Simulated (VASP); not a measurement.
Here is a VASP 6.6.1 calculation.

File POSCAR:

```
Cr
1.0
    3.4412579625      0.0000000000      0.0000000000
   -1.7206289813      2.9802168165      0.0000000000
    0.0000000000      0.0000000000      3.9042223541
Cr
3
Direct
    0.2254000000      0.0000000000      0.3333333333
    0.0000000000      0.2254000000      0.6666666667
    0.7746000000      0.7746000000      0.0000000000
```

Contents of INCAR.step1:

```
SYSTEM = Cr
PREC     = Accurate       ! precision mode
ENCUT    = 600            ! plane-wave cutoff, eV
ISMEAR   = 0              ! smearing method
SIGMA    = 0.1            ! smearing width, eV
LREAL    = .False.        ! projectors in reciprocal space
LASPH    = .True.         ! aspherical terms in the spheres
NELM     = 60             ! most SCF steps
GGA      = PE             ! functional
ALGO     = Normal         ! electronic algorithm
EDIFF    = 1E-4           ! SCF threshold, eV
LWAVE    = .True.         ! write WAVECAR
LCHARG   = .False.        ! write CHGCAR
```

Contents of INCAR.step2:

```
SYSTEM = Cr
PREC     = Accurate       ! precision mode
ENCUT    = 600            ! plane-wave cutoff, eV
EDIFF    = 1E-7           ! SCF threshold, eV
ISMEAR   = 0              ! smearing method
SIGMA    = 0.1            ! smearing width, eV
LREAL    = .False.        ! projectors in reciprocal space
LASPH    = .True.         ! aspherical terms in the spheres
NELM     = 60             ! most SCF steps
ALGO     = Normal         ! electronic algorithm
ISIF     = 3              ! what is computed and relaxed
LWAVE    = .False.        ! write WAVECAR
LCHARG   = .False.        ! write CHGCAR
METAGGA  = R2SCAN         ! meta-GGA
LMIXTAU  = .True.       
IBRION   = 2              ! ionic algorithm
NSW      = 90             ! ionic steps
EDIFFG   = -0.04          ! ionic threshold
ISTART   = 1
```

File KPOINTS:

```
regular mesh
0
Gamma
  6 6 4
  0 0 0
```

Potentials or basis: VASP PAW PBE potentials, release 64 (Cr_pv).

Command:

```sh
$ cat potpaw_PBE.64/Cr_pv/POTCAR > POTCAR
$ cp INCAR.step1 INCAR
$ mpirun -np 1 vasp_std > vasp.out
$ cp INCAR.step2 INCAR
$ mpirun -np 1 vasp_std > vasp.out
```

**Question.** Estimate the relaxed volume.

**Answer.** 11.34 Å³/atom.

**Question.** Predict the space group after relaxing (to 0.05 Å).

**Answer.** R-3m (No. 166).

**Question.** Predict the relaxed cell.

**Answer.** a = 3.958 Å, b = 3.958 Å, c = 2.507 Å, α = 90.00°, β = 90.00°, γ = 120.00°.

Stress tensor (GPa, compression positive):
```
 0.16  0.00  0.00
 0.00  0.16  0.00
 0.00  0.00 -0.11
```

Caveat: the k points lie up to 0.63 Å⁻¹ apart in the final cell; the volume moved by over 15 % at a fixed basis, so the end points are rough; the PAW data sets were made with another functional, which shifts forces and pressure a little; the run has no spin polarisation. Spin polarisation is off, so any magnetic state and its effect on volume and gap are missing.

The r2SCAN cell relaxation behind this (3 atoms in its input) took 20 min of wall time on one MPI rank of Intel Xeon 6975P-C (Granite Rapids). The host was shared with other jobs.
